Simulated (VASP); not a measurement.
Set up this calculation in VASP 6.6.1, as the native input.

```
Task                   : single point
Functional             : LDA
Potentials or basis    : VASP PAW LDA potentials, release 64 (Al, Pt)
Cutoff                 : 500 eV
k mesh                 : 18 × 18 × 18
Occupations            : gaussian, width 0.15 eV
Spin                   : no spin polarisation
Dipole correction      : no
Further INCAR settings : ALGO = Normal; EDIFF = 1e-06; NBANDS = 14
```

The structure of AlPt lies in POSCAR:

```
AlPt
1.0
    3.0915460000      0.0000000000      0.0000000000
    0.0000000000      3.0915460000      0.0000000000
    0.0000000000      0.0000000000      3.0915460000
Al Pt
1 1
Direct
    0.0000000000      0.0000000000      0.0000000000
    0.5000000000      0.5000000000      0.5000000000
```

One way to write it, as run:

INCAR

```
SYSTEM = AlPt
PREC = Accurate ; ENCUT = 500
EDIFF = 1E-6 ; ISMEAR = 0
SIGMA = 0.15 ; LREAL = .FALSE.
LASPH = .TRUE. ; NELM = 120
ALGO = Normal ; ISIF = 2
LWAVE = .FALSE. ; LCHARG = .FALSE.
GGA = CA ; NBANDS = 14
GGA_COMPAT = .FALSE.
```

KPOINTS

```
Automatic mesh
0
G
  18 18 18
  0 0 0
```

Potentials or basis: VASP PAW LDA potentials, release 64 (Al, Pt).

The run is started by

```sh
$ cat potpaw_LDA.64/Al/POTCAR potpaw_LDA.64/Pt/POTCAR > POTCAR
$ mpirun -np 1 vasp_std > vasp.out
```

It gave:

- Pressure: -9.3 GPa
- Band gap on the k mesh: zero (an odd number of electrons rules out a gap without spin polarisation)

Caveat: the cell stands under tension; spin-orbit coupling is left out, which moves the levels of the heavy elements.

Run time: 32 s on 1 thread of Intel Xeon 8481C (shared host), peak memory 0.2 GiB.
